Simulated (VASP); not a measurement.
# LaMg3 in VASP: notebook, part 2 of 2

VASP 6.6.1. Earlier steps stand in the parts before.

**3. Single point, LDA**

The input, INCAR:

```
  PREC = Accurate
  ENCUT = 520
  EDIFF = 1E-6
  ISMEAR = 1
  SIGMA = 0.15
  LREAL = F
  LASPH = T
  NELM = 60
  ALGO = Normal
  ISIF = 2
  LWAVE = F
  LCHARG = T
  LELF = T
  LVHAR = T
  NBANDS = 16
```

The input, KPOINTS:

```
Automatic mesh
0
Gamma
  5 5 5
```

The input, POSCAR:

```
LaMg3
1.0
    4.7526530000      0.0000000000      0.0000000000
    0.0000000000      4.7526530000      0.0000000000
    0.0000000000      0.0000000000      4.9668650000
La Mg
1 3
Direct
   -0.0210408797      0.0000000000      0.0000000000
    0.5000000000      0.0000000000      0.5000000000
    0.5000000000      0.5000000000      0.0000000000
    0.0000000000      0.5000000000      0.5000000000
```

Potentials or basis: VASP PAW LDA potentials, release 64 (La, Mg).

Run with:

```
$ cat potpaw_LDA.64/La/POTCAR potpaw_LDA.64/Mg/POTCAR > POTCAR
$ mpirun -np 1 vasp_std > vasp.out
```

OUTCAR:

```text
PREC = Accurate
   ENCUT = 520
   EDIFF = 1E-6
   ISMEAR = 1
   LREAL = F
   LASPH = T
   NELM = 60
   ISIF = 2

 ion  position               nearest neighbor table
   1  0.979  0.000  0.000-   3 3.29   3 3.29   2 3.37   2 3.37   3 3.43   3 3.43   4 3.44   4 3.44
                             4 3.44   4 3.44   2 3.51   2 3.51
   2  0.500  0.000  0.500-   4 3.36   4 3.36   4 3.36   4 3.36   1 3.37   1 3.37   3 3.44   3 3.44
                             3 3.44   3 3.44   1 3.51   1 3.51
   3  0.500  0.500  0.000-   1 3.29   1 3.29   1 3.43   1 3.43   4 3.44   2 3.44   2 3.44   2 3.44
                             4 3.44   4 3.44   4 3.44   2 3.44
   4  0.000  0.500  0.500-   2 3.36   2 3.36   2 3.36   2 3.36   3 3.44   3 3.44   3 3.44   3 3.44
                             1 3.44   1 3.44   1 3.44   1 3.44

  LATTYP: Found a simple tetragonal cell.
 ALAT       =     4.7526530000
 C/A-ratio  =     1.0450720892

  Lattice vectors:

 A1 = (   4.7526530000,   0.0000000000,   0.0000000000)
 A2 = (   0.0000000000,   4.7526530000,   0.0000000000)
 A3 = (   0.0000000000,   0.0000000000,   4.9668650000)

Analysis of symmetry for initial positions (statically):
=====================================================================
 Subroutine PRICEL returns:
 Original cell was already a primitive cell.

 Routine SETGRP: Setting up the symmetry group for a
 simple tetragonal supercell.

 Subroutine GETGRP returns: Found  4 space group operations
 (whereof  4 operations were pure point group operations)
 out of a pool of 16 trial point group operations.

The static configuration has the point symmetry C_2v.

Analysis of symmetry for dynamics (positions and initial velocities):
=====================================================================
 Subroutine PRICEL returns:
 Original cell was already a primitive cell.

 Routine SETGRP: Setting up the symmetry group for a
 simple tetragonal supercell.

 Subroutine GETGRP returns: Found  4 space group operations
 (whereof  4 operations were pure point group operations)
[... 122 lines left out ...]
   EFERMI_NEDOS =   21; number of points for ismear=-14 and -15
   IALGO  =     38    algorithm
   IMIX   =      4    mixing-type and parameters
     AMIX     =   0.40;   BMIX     =  1.00
     AMIX_MAG =   1.60;   BMIX_MAG =  1.00
  volume/ion in A,a.u.               =      28.05       189.27
  Fermi-wavevector in a.u.,A,eV,Ry     =   0.872783  1.649321 10.364240  0.761750
  Thomas-Fermi vector in A             =   1.992081
   LORBIT       =      0    0 simple, 1 ext, 2 COOP (PROOUT), +10 PAW based schemes
   GGA     = CA    functional components
   LHFCALC =     F    Hartree Fock is set to
   AEXX    =    0.0000 exact exchange contribution
   IVDW    =     0    specifies the selected vdW correction
   LEPSILON=     F    determine dielectric tensor
   LRPA    =     F    only Hartree local field effects (RPA)
 non-spin polarized calculation
 Methfessel and Paxton  Order N= 1 SIGMA  =   0.15
  energy-cutoff  :      520.00
  volume of cell :      112.19
 maximum number of plane-waves:      3040
   NGX = 17   NGY = 17   NGZ = 19

 number of electron      17.0000000 magnetization

 Free energy of the ion-electron system (eV)
  ---------------------------------------------------
  ext. energy  EPLUGINS =         0.00000000
  ---------------------------------------------------
  free energy    TOTEN  =       -11.09577734 eV

  energy without entropy =      -11.10023459  energy(sigma->0) =      -11.09726309

 E-fermi :   3.6793     XC(G=0):  -8.8521

 val. band max:        3.6673003999   @ k =   0.0000   0.0000   0.4000
 cond. band min:       3.7170536387   @ k =   0.4000   0.4000   0.4000
 fundamental gap:      0.0497532387
 Fermi energy:         3.6793117368

 k-point     1 :       0.0000    0.0000    0.0000
  band No.  band energies     occupation
      1     -29.0147      2.00000
      2     -12.7440      2.00000
      3     -12.7280      2.00000
      4     -12.7274      2.00000
      5      -1.8073      2.00000
      6       2.3938      2.00000
[... 433 lines left out ...]
      3     -12.7565      2.00000
      4     -12.7529      2.00000
      5      -0.2155      2.00000
      6       0.9953      2.00000
[... 8 lines left out ...]
     15       5.3249     -0.00000
     16       5.3440     -0.00000

 [... further k-points ...]
[... 5 lines left out ...]
  --------------------------------------------------------------------------------------
  -------------------------------------------------------------------------------------
  Total       -1.7711163     -1.7294422     -1.8264754      0.0000000      0.0000000      0.0000000
  in kB      -25.2931604    -24.6980159    -26.0837383      0.0000000      0.0000000      0.0000000
  external PRESSURE =     -25.3583049 kB  Pullay stress =       0.0000000 kB

 VOLUME and BASIS-vectors are now :
 -----------------------------------------------------------------------------
  energy-cutoff  :      520.00
  volume of cell :      112.19
      direct lattice vectors                 reciprocal lattice vectors
     4.752653000  0.000000000  0.000000000     0.210408797  0.000000000  0.000000000
     0.000000000  4.752653000  0.000000000     0.000000000  0.210408797  0.000000000
     0.000000000  0.000000000  4.966865000     0.000000000  0.000000000  0.201334242

 POSITION                                       TOTAL-FORCE (eV/Angst)
 -----------------------------------------------------------------------------------
      4.65265      0.00000      0.00000         0.460138      0.000000      0.000000
      2.37633      0.00000      2.48343        -0.175592      0.000000      0.000000
      2.37633      2.37633      0.00000        -0.226963      0.000000      0.000000
      0.00000      2.37633      2.48343        -0.057583      0.000000      0.000000
 -----------------------------------------------------------------------------------
    total drift:                                0.000366     -0.000000      0.000000

  FREE ENERGIE OF THE ION-ELECTRON SYSTEM (eV)
  ---------------------------------------------------
  free  energy   TOTEN  =       -11.0957773441 eV

  energy  without entropy=      -11.1002345866  energy(sigma->0) =      -11.09726309
```

Wall time 31 s (1 thread of Intel Xeon Platinum 8375C at 2.90GHz (Ice Lake), shared host); peak memory 0.22 GiB.

Results:

| Quantity | Value |
| --- | --- |
| Free energy | -11.0958 eV |
| Pressure | -2.5 GPa |
| Largest force | 0.460 eV/Å |

Forces on the atoms (eV/Å):
```
La   0.460  0.000  0.000
Mg  -0.176  0.000  0.000
Mg  -0.227  0.000  0.000
Mg  -0.058  0.000  0.000
```

Caveat: spin-orbit coupling is left out, which moves the levels of the heavy elements.

**4. Single point, LDA**

The input, INCAR:

```
SYSTEM = LaMg3
ALGO = Normal ; EDIFF = 1E-6
ENCUT = 520 ; ISIF = 2
ISMEAR = 1 ; LASPH = .TRUE.
LCHARG = .TRUE. ; LELF = .TRUE.
LREAL = .FALSE. ; LVHAR = .TRUE.
LWAVE = .FALSE. ; NBANDS = 16
NELM = 80 ; PREC = Accurate
SIGMA = 0.15
```

The input, KPOINTS:

```
k-points
0
G
  5 5 5
  0 0 0
```

POSCAR: that of step 3 with these lines changed.

```diff
@@ -8,3 +8,3 @@
 Direct
-   -0.0210408797      0.0000000000      0.0000000000
+    0.0210408797      0.0000000000      0.0000000000
     0.5000000000      0.0000000000      0.5000000000
```

Run with:

```
$ cat potpaw_LDA.64/La/POTCAR potpaw_LDA.64/Mg/POTCAR > POTCAR
$ mpirun -np 1 vasp_std > vasp.out
```

Wall time 31 s (1 thread of Intel Xeon Platinum 8375C at 2.90GHz (Ice Lake), shared host); peak memory 0.22 GiB.

The run converged. Its results:

- Free energy: -11.0958 eV
- Pressure: -2.5 GPa
- Largest force: 0.460 eV/Å

Forces on the atoms (eV/Å):
```
La  -0.460  0.000  0.000
Mg   0.176  0.000  0.000
Mg   0.227  0.000  0.000
Mg   0.058  0.000  0.000
```

Stress tensor (GPa, compression positive):
```
-2.53  0.00  0.00
 0.00 -2.47  0.00
 0.00  0.00 -2.61
```

Levels at points of the mesh, in eV from the Fermi level:
```
           k point  band 6  band 7  band 8  band 9  band 10  band 11
(0.00, 0.00, 0.00)   -1.29   -1.06    0.39    0.72     0.73     1.45
```

Caveat: spin-orbit coupling is left out, which moves the levels of the heavy elements.
